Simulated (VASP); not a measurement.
Set up this calculation in VASP 6.6.1, as the native input.

```
Task                   : single point
Functional             : PBE
Potentials or basis    : VASP PAW PBE potentials, release 64 (Mg, Se)
Cutoff                 : 600 eV
k mesh                 : 8 × 8 × 8
Occupations            : fermi-dirac, width 0.02 eV
Spin                   : no spin polarisation
Dipole correction      : no
Further INCAR settings : ALGO = Normal; EDIFF = 1e-06; NBANDS = 11
```

The structure of MgSe lies in POSCAR:

```
MgSe
1.0
    0.0000000000      2.9735414862      3.0627477308
    2.9735414862      0.0000000000      3.0627477308
    2.9735414862      2.9735414862      0.0000000000
Mg Se
1 1
Direct
    0.0000000000      0.0000000000      0.0000000000
    0.2500000000      0.2500000000      0.2500000000
```

This cell differs from its parent crystal: uniaxial z strain +3.0%.

One way to write it, as run:

INCAR

```
SYSTEM = MgSe
PREC = Accurate ; ENCUT = 600
EDIFF = 1E-6 ; ISMEAR = -1
SIGMA = 0.02 ; LREAL = .False.
LASPH = .True. ; NELM = 120
ALGO = Normal ; ISIF = 2
LWAVE = .False. ; LCHARG = .True.
GGA = PE ; LELF = .True.
LVHAR = .True. ; NBANDS = 11
GGA_COMPAT = .False.
```

KPOINTS

```
regular mesh
0
Gamma
  8 8 8
  0 0 0
```

Potentials or basis: VASP PAW PBE potentials, release 64 (Mg, Se).

Command:

```sh
$ cat potpaw_PBE.64/Mg/POTCAR potpaw_PBE.64/Se/POTCAR > POTCAR
$ mpirun -np 1 vasp_std > vasp.out
```

Results of the run:

The pressure is -0.3 GPa and the band gap on the k mesh is 2.48 eV.

Caveat: the cell differs from its parent crystal (uniaxial z strain +3.0%).

Run time: 21 s on 1 thread of Intel(R) Xeon(R) 6975P-C (Granite Rapids), with other jobs on the host, peak memory 0.22 GiB.
